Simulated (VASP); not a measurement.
# C in VASP: single point with PBE+D3(BJ)

Aim: the single point of C with PBE+D3(BJ).

Program: VASP 6.6.1. These are calculated values, not measurements. Logs are shortened: lines on timing, memory, paths and dates and some standing lists are left out, and cuts for length are marked.

## Step 1: The cell of the first run

The cell holds a slab with vacuum, 32 atoms: a = 4.912 Å, b = 4.912 Å, c = 31.565 Å, α = 90.00°, β = 90.00°, γ = 120.00°.

## Step 2: Single point, PBE+D3(BJ)

INCAR

```
PREC = Accurate
ENCUT = 520
EDIFF = 1E-6
ISMEAR = 0
SIGMA = 0.1
LREAL = Auto
LASPH = T
NELM = 120
ALGO = Normal
ISIF = 2
LWAVE = F
LCHARG = F
LDIPOL = T
IDIPOL = 3
DIPOL = 0.5 0.5 0.484
GGA = PE
IVDW = 12
NBANDS = 86
GGA_COMPAT = F
NELMDL = -8
```

KPOINTS

```
regular mesh
0
Gamma
  6 6 1
```

POSCAR

```
C
1.0
    4.9121918800      0.0000000000      0.0000000000
   -2.4560959400      4.2541236400      0.0000000000
    0.0000000000      0.0000000000     31.5649155810
C
32
Direct
    0.2916897300      0.0833794600      0.3168074369
    0.2916897300      0.5833794600      0.3168074369
    0.7916897300      0.0833794600      0.3168074369
    0.7916897300      0.5833794600      0.3168074369
    0.4583102700      0.4166205400      0.3168074369
    0.4583102700      0.9166205400      0.3168074369
    0.9583102700      0.4166205400      0.3168074369
    0.9583102700      0.9166205400      0.3168074369
    0.0416897300      0.0833794600      0.4318607362
    0.0416897300      0.5833794600      0.4318607362
    0.5416897300      0.0833794600      0.4318607362
    0.5416897300      0.5833794600      0.4318607362
    0.2083102700      0.4166205400      0.4318607362
    0.2083102700      0.9166205400      0.4318607362
    0.7083102700      0.4166205400      0.4318607362
    0.7083102700      0.9166205400      0.4318607362
    0.2917117514      0.0834235028      0.5393698787
    0.2916949190      0.5834000762      0.5393935138
    0.7916949638      0.0833899275      0.5393956953
    0.7917051572      0.5834000762      0.5393935138
    0.4582882486      0.4165764972      0.5393698787
    0.4583050810      0.9165999238      0.5393935138
    0.9583050362      0.4166100725      0.5393956953
    0.9582948428      0.9165999238      0.5393935138
    0.0422825724      0.0828677902      0.6471075538
    0.0424671003      0.5849342006      0.6470580024
    0.5405852178      0.0828677902      0.6471075538
    0.5417563683      0.5835127366      0.6472201834
    0.2094147822      0.4171322098      0.6471075538
    0.2082436317      0.9164872634      0.6472201834
    0.7077174276      0.4171322098      0.6471075538
    0.7075328997      0.9150657994      0.6470580024
```

Potentials or basis: VASP PAW PBE potentials, release 64 (C).

The run is started by

```bash
cat potpaw_PBE.64/C/POTCAR > POTCAR
mpirun -np 1 vasp_std > vasp.out
```

OUTCAR:

```text
PREC = Accurate
   ENCUT = 520
   EDIFF = 1E-6
   ISMEAR = 0
   LREAL = Auto
   LASPH = T
   NELM = 120
   ISIF = 2
   GGA = PE
   IVDW = 12
   NELMDL = -8
 IVDW          = 12

 ion  position               nearest neighbor table
   1  0.292  0.083  0.317-   5 1.42   6 1.42   8 1.42
   2  0.292  0.583  0.317-   6 1.42   5 1.42   7 1.42
   3  0.792  0.083  0.317-   7 1.42   6 1.42   8 1.42
   4  0.792  0.583  0.317-   8 1.42   7 1.42   5 1.42
   5  0.458  0.417  0.317-   1 1.42   2 1.42   4 1.42
   6  0.458  0.917  0.317-   2 1.42   1 1.42   3 1.42
[... 24 lines left out ...]
  31  0.708  0.417  0.647-  28 1.41  27 1.42  26 1.42
  32  0.708  0.915  0.647-  28 1.41  27 1.42  25 1.42

  LATTYP: Found a hexagonal cell.
 ALAT       =     4.9121918800
 C/A-ratio  =     6.4258311467

  Lattice vectors:

 A1 = (   4.9121918800,   0.0000000000,   0.0000000000)
 A2 = (  -2.4560959400,   4.2541236400,   0.0000000000)
 A3 = (   0.0000000000,   0.0000000000,  31.5649155810)

Analysis of symmetry for initial positions (statically):
=====================================================================
 Subroutine PRICEL returns:
 Original cell was already a primitive cell.

 Routine SETGRP: Setting up the symmetry group for a
 hexagonal supercell.

 Subroutine GETGRP returns: Found  4 space group operations
 (whereof  1 operations were pure point group operations)
 out of a pool of 24 trial point group operations.

The static configuration has the point symmetry C_1 .
 The point group associated with its full space group is C_2v.

Analysis of symmetry for dynamics (positions and initial velocities):
=====================================================================
 Subroutine PRICEL returns:
 Original cell was already a primitive cell.

 Routine SETGRP: Setting up the symmetry group for a
 hexagonal supercell.

 Subroutine GETGRP returns: Found  4 space group operations
 (whereof  1 operations were pure point group operations)
 out of a pool of 24 trial point group operations.

The dynamic configuration has the point symmetry C_1 .
 The point group associated with its full space group is C_2v.

 Subroutine INISYM returns: Found  4 space group operations
 (whereof  1 operations are pure point group operations),
 and found     1 'primitive' translations

----------------------------------------------------------------------------------------

                                     Primitive cell

  volume of cell :     659.6143

  direct lattice vectors                    reciprocal lattice vectors
     4.912191880  0.000000000  0.000000000     0.203575110  0.117533020  0.000000000
    -2.456095940  4.254123640  0.000000000     0.000000000  0.235066041  0.000000000
     0.000000000  0.000000000 31.564915581     0.000000000  0.000000000  0.031680744

  length of vectors
     4.912191880  4.912227113 31.564915581     0.235067727  0.235066041  0.031680744

  position of ions in fractional coordinates (direct lattice)
     0.291689730  0.083379460  0.316807437
     0.291689730  0.583379460  0.316807437
     0.791689730  0.083379460  0.316807437
     0.791689730  0.583379460  0.316807437
     0.458310270  0.416620540  0.316807437
     0.458310270  0.916620540  0.316807437
[... 24 lines left out ...]
     0.707717428  0.417132210  0.647107554
     0.707532900  0.915065799  0.647058002

  ion indices of the primitive-cell ions
   primitive index   ion index
                 1           1
                 2           2
                 3           3
                 4           4
                 5           5
                 6           6
[... 24 lines left out ...]
                31          31
                32          32

----------------------------------------------------------------------------------------

 KPOINTS: regular mesh

Automatic generation of k-mesh.
 Grid dimensions read from file:
 generate k-points for:    6    6    1

 Generating k-lattice:

  Cartesian coordinates                     Fractional coordinates (reciprocal lattice)
     0.033929185  0.019588837  0.000000000     0.166666667  0.000000000  0.000000000
     0.000000000  0.039177673  0.000000000     0.000000000  0.166666667  0.000000000
     0.000000000  0.000000000  0.031680744     0.000000000  0.000000000  1.000000000

  Length of vectors
     0.039177954  0.039177673  0.031680744

  Shift w.r.t. Gamma in fractional coordinates (k-lattice)
     0.000000000  0.000000000  0.000000000

 Subroutine IBZKPT returns following result:
 ===========================================

 Found     13 irreducible k-points:

 Following reciprocal coordinates:
            Coordinates               Weight
  0.000000  0.000000  0.000000      1.000000
  0.166667  0.000000  0.000000      4.000000
  0.000000  0.166667  0.000000      2.000000
  0.333333 -0.000000  0.000000      4.000000
  0.000000  0.333333  0.000000      2.000000
  0.500000  0.000000  0.000000      2.000000
  0.000000  0.500000  0.000000      1.000000
  0.166667  0.166667  0.000000      4.000000
 -0.333333  0.166667  0.000000      2.000000
  0.333333  0.166667  0.000000      4.000000
 -0.166667  0.500000  0.000000      4.000000
  0.500000  0.333333  0.000000      4.000000
  0.333333  0.333333  0.000000      2.000000
   k-points           NKPTS =     13   k-points in BZ     NKDIM =     13   number of bands    NBANDS=     86
   number of dos      NEDOS =    301   number of ions     NIONS =     32
   total plane-waves  NPLWV = 384000
   dimension x,y,z NGX =    40 NGY =   40 NGZ =  240
   dimension x,y,z NGXF=    80 NGYF=   80 NGZF=  480
   ions per type =              32
   NGX,Y,Z   is equivalent  to a cutoff of  13.54, 13.54, 12.64 a.u.
   NGXF,Y,Z  is equivalent  to a cutoff of  27.07, 27.07, 25.28 a.u.
 SYSTEM =  unknown system
   PREC   = accura    normal or accurate (medium, high low for compatibility)
   ISTART =      0    job   : 0-new  1-cont  2-samecut
   ICHARG =      2    charge: 1-file 2-atom 10-const
   ISPIN  =      1    spin polarized calculation?
   LNONCOLLINEAR =      F non collinear calculations
   LSORBIT =      F    spin-orbit coupling
   LASPH  =      T    aspherical Exc in radial PAW
   ENCUT  =  520.0 eV  38.22 Ry    6.18 a.u.   9.13  9.13 58.69*2*pi/ulx,y,z
   NELM   =    120;   NELMIN=  2; NELMDL= -8     # of ELM steps
   EDIFF  = 0.1E-05   stopping-criterion for ELM
   LREAL  =      T    real-space projection
   EDIFFG = 0.1E-04   stopping-criterion for IOM
   NSW    =      0    number of steps for IOM
   IBRION =     -1    ionic relax: 0-MD 1-quasi-New 2-CG
   NFREE  =      0    steps in history (QN), initial steepest desc. (CG)
   ISIF   =      2    stress and relaxation
   ISYM   =      2    0-nonsym 1-usesym 2-fastsym
   POTIM  = 0.5000    time-step for ionic-motion
   TEBEG  =    0.0;   TEEND  =   0.0 temperature during run
   PSTRESS=    0.0 pullay stress
   NELECT =     128.0000    total number of electrons
   NUPDOWN=      -1.0000    fix difference up-down
   EMIN   =  10.00;   EMAX   =-10.00  energy-range for DOS
   EFERMI =   0.00;   METHOD = LEGACY
   ISMEAR =     0;   SIGMA  =   0.10  broadening in eV -4-tet -1-fermi 0-gaus
   EFERMI_NEDOS =   21; number of points for ismear=-14 and -15
   IALGO  =     38    algorithm
   IMIX   =      4    mixing-type and parameters
     AMIX     =   0.40;   BMIX     =  1.00
     AMIX_MAG =   1.60;   BMIX_MAG =  1.00
  volume/ion in A,a.u.               =      20.61       139.10
  Fermi-wavevector in a.u.,A,eV,Ry     =   0.947796  1.791074 12.222344  0.898317
  Thomas-Fermi vector in A             =   2.075923
   LORBIT       =      0    0 simple, 1 ext, 2 COOP (PROOUT), +10 PAW based schemes
   GGA     = PE    functional components
   LHFCALC =     F    Hartree Fock is set to
   AEXX    =    0.0000 exact exchange contribution
   IVDW    =    12    specifies the selected vdW correction
   LEPSILON=     F    determine dielectric tensor
   LRPA    =     F    only Hartree local field effects (RPA)
 non-spin polarized calculation
 Gauss-broadening in eV      SIGMA  =   0.10
  energy-cutoff  :      520.00
  volume of cell :      659.61
 maximum number of plane-waves:     17826
 NGX is ok and might be reduce to    40

 dipolmoment           0.000000      0.000000     -0.002583 electrons x Angstroem

 number of electron     127.9999989 magnetization

 dipolmoment           0.000000      0.000000      0.002200 electrons x Angstroem

 Free energy of the ion-electron system (eV)
  ---------------------------------------------------
  ext. energy  EPLUGINS =         0.00000000
  ---------------------------------------------------
  free energy    TOTEN  =      -294.89774011 eV

  energy without entropy =     -294.89098191  energy(sigma->0) =     -294.89436101

 E-fermi :  -0.4143     XC(G=0):  -4.7207

 val. band max:       -0.4603082104   @ k =   0.3333   0.3333   0.0000
 cond. band min:      -0.3695798650   @ k =   0.3333   0.3333   0.0000
 fundamental gap:      0.0907283454
 Fermi energy:        -0.4143430552

 k-point     1 :       0.0000    0.0000    0.0000
  band No.  band energies     occupation
      1     -20.1136      2.00000
      2     -20.0450      2.00000
      3     -19.9921      2.00000
      4     -19.9132      2.00000
      5     -14.8097      2.00000
      6     -14.7711      2.00000
[... 68 lines left out ...]
     75       1.4374      0.00000
     76       1.8332      0.00000

 k-point     2 :       0.1667    0.0000    0.0000
  band No.  band energies     occupation
      1     -19.9473      2.00000
      2     -19.8795      2.00000
      3     -19.8271      2.00000
      4     -19.7489      2.00000
      5     -16.0750      2.00000
      6     -16.0259      2.00000
[... 861 lines left out ...]
 k-point    13 :       0.3333    0.3333    0.0000
  band No.  band energies     occupation
      1     -18.1497      2.00000
      2     -18.1474      2.00000
      3     -18.1318      2.00000
      4     -18.0909      2.00000
      5     -18.0890      2.00000
      6     -18.0687      2.00000
[... 68 lines left out ...]
     75       5.8317      0.00000
     76       5.9416      0.00000
 [bands above 76 left out]

------------------------ aborting loop because EDIFF is reached ----------------------------------------

 vacuum level on the upper side and lower side of the slab       (xc-potential included)        -0.180        -0.198

 Edisp (eV)   -4.26581

 E8    (eV) :    -1.2369

  FORCE on cell =-STRESS in cart. coord.  units (eV):
  Direction    XX          YY          ZZ          XY          YZ          ZX
  --------------------------------------------------------------------------------------
  -------------------------------------------------------------------------------------
  Total       9.91208     9.64253    -0.96012     0.00000     0.00000     0.00000
  in kB      24.07606    23.42132    -2.33209     0.00000     0.00000     0.00000
  external pressure =       15.06 kB  Pullay stress =        0.00 kB

 VOLUME and BASIS-vectors are now :
 -----------------------------------------------------------------------------
  energy-cutoff  :      520.00
  volume of cell :      659.61
      direct lattice vectors                 reciprocal lattice vectors
     4.912191880  0.000000000  0.000000000     0.203575110  0.117533020  0.000000000
    -2.456095940  4.254123640  0.000000000     0.000000000  0.235066041  0.000000000
     0.000000000  0.000000000 31.564915581     0.000000000  0.000000000  0.031680744

 POSITION                                       TOTAL-FORCE (eV/Angst)
 -----------------------------------------------------------------------------------
      1.22805      0.35471     10.00000        -0.000000     -0.025980      0.023143
      0.00000      2.48177     10.00000        -0.000002     -0.025981      0.023139
      3.68414      0.35471     10.00000        -0.000000     -0.025984      0.023138
      2.45610      2.48177     10.00000         0.000002     -0.025981      0.023139
      1.22805      1.77236     10.00000        -0.000000      0.025980      0.023143
      0.00000      3.89942     10.00000         0.000002      0.025981      0.023139
[... 24 lines left out ...]
      2.45193      1.77453     20.42590         0.362104     -0.142147      0.012129
      1.22805      3.89280     20.42433        -0.000000      0.559665      0.039338
 -----------------------------------------------------------------------------------
    total drift:                               -0.000000     -0.000000     -0.047436

  FREE ENERGIE OF THE ION-ELECTRON SYSTEM (eV)
  ---------------------------------------------------
  free  energy   TOTEN  =      -299.1635532661 eV

  energy  without entropy=     -299.1567950639  energy(sigma->0) =     -299.16017417

 vacuum level on the upper side and lower side of the slab         3.656         3.638
```

It took 69 min on 1 thread of AMD EPYC 9755, shared host; peak memory 0.98 GiB.

Results:

```yaml
Free_energy: -299.1636 eV
Largest_force: 0.561 eV/Å
Dispersion_energy_per_atom: -0.133 eV
```

Forces in eV/Å, atoms in the order of the input:
```
C    0.000 -0.026  0.023
C    0.000 -0.026  0.023
C    0.000 -0.026  0.023
C    0.000 -0.026  0.023
C    0.000  0.026  0.023
C    0.000  0.026  0.023
C    0.000  0.026  0.023
C    0.000  0.026  0.023
C    0.000 -0.025 -0.029
C    0.000 -0.025 -0.029
C    0.000 -0.025 -0.029
C    0.000 -0.025 -0.029
C    0.000  0.025 -0.029
C    0.000  0.025 -0.029
C    0.000  0.025 -0.029
C    0.000  0.025 -0.029
C    0.000 -0.044  0.007
C    0.003 -0.037 -0.001
C    0.000 -0.031  0.000
C   -0.003 -0.037 -0.001
C    0.000  0.044  0.007
C   -0.003  0.037 -0.001
C    0.000  0.031  0.000
C    0.003  0.037 -0.001
C   -0.362  0.142  0.012
C    0.000 -0.560  0.039
C    0.362  0.142  0.012
C    0.000 -0.122 -0.047
C   -0.362 -0.142  0.012
C    0.000  0.122 -0.047
C    0.362 -0.142  0.012
C    0.000  0.560  0.039
```
